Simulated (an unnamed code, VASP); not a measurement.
## One calculation of Be2ZnTe2Se, two programs

```xyz
6
Lattice="3.5836 0.0000 0.0000 0.0000 3.5836 0.0000 0.0000 0.0000 11.2411" Properties=species:S:1:pos:R:3 pbc="T T T"
Be    1.7918    0.0000    6.4354
Be    0.0000    1.7918    4.8057
Zn    1.7918    1.7918    0.0000
Te    1.7918    0.0000    3.9845
Te    0.0000    1.7918    7.2566
Se    0.0000    0.0000    0.0000
```

Change from the starting cell: species swapped into the Zr2SiTe2As type (P-4m2, No. 115).

Alike in both runs: task relaxation of cell and atoms; functional PBE; k mesh 10 × 10 × 4; occupations gaussian, width 0.1 eV; no spin polarisation.

|  | VASP | unnamed code |
| --- | --- | --- |
| version | VASP 6.6.1 | unnamed code |
| potentials or method | VASP PAW PBE potentials, release 64 (Be, Zn, Te, Se) | scalar-relativistic, plane waves, PAW |
| plane-wave cutoff (eV) | 600 | 420 |
| valence electrons in the cell | 34 | 64 |

```tsv
	VASP	unnamed code	unnamed code less VASP
gap on the k mesh at the Fermi level, each at its own relaxed structure (eV)	none	none	-
relaxed volume (Å³/atom)	25.90	25.75	-0.151
relaxed length of the cell vector where the two differ most in proportion (Å)	11.991	11.938	-0.0533
```

A gap of «none» marks a metal or a gap that the smearing closes. VASP's potentials hold 34 valence electrons a cell and the unnamed code's 64, so a difference there can come from the potentials and not from the codes.

Spin-orbit coupling is off throughout.

Cost of the runs:

- unnamed code: 14 min of wall time on 1 thread of an AMD EPYC (Zen 3), started by `dft run input.yaml --threads 1 --pin off --max-ram 2560MiB --backend cpu --events-out ev --progress --plain --runs-dir out`.

Each time is that of a single run on a host shared with other jobs, which can slow it. The unnamed code's time covers its whole relaxation, of 9 steps. The unnamed code was a development build. These times show the scale of the cost.
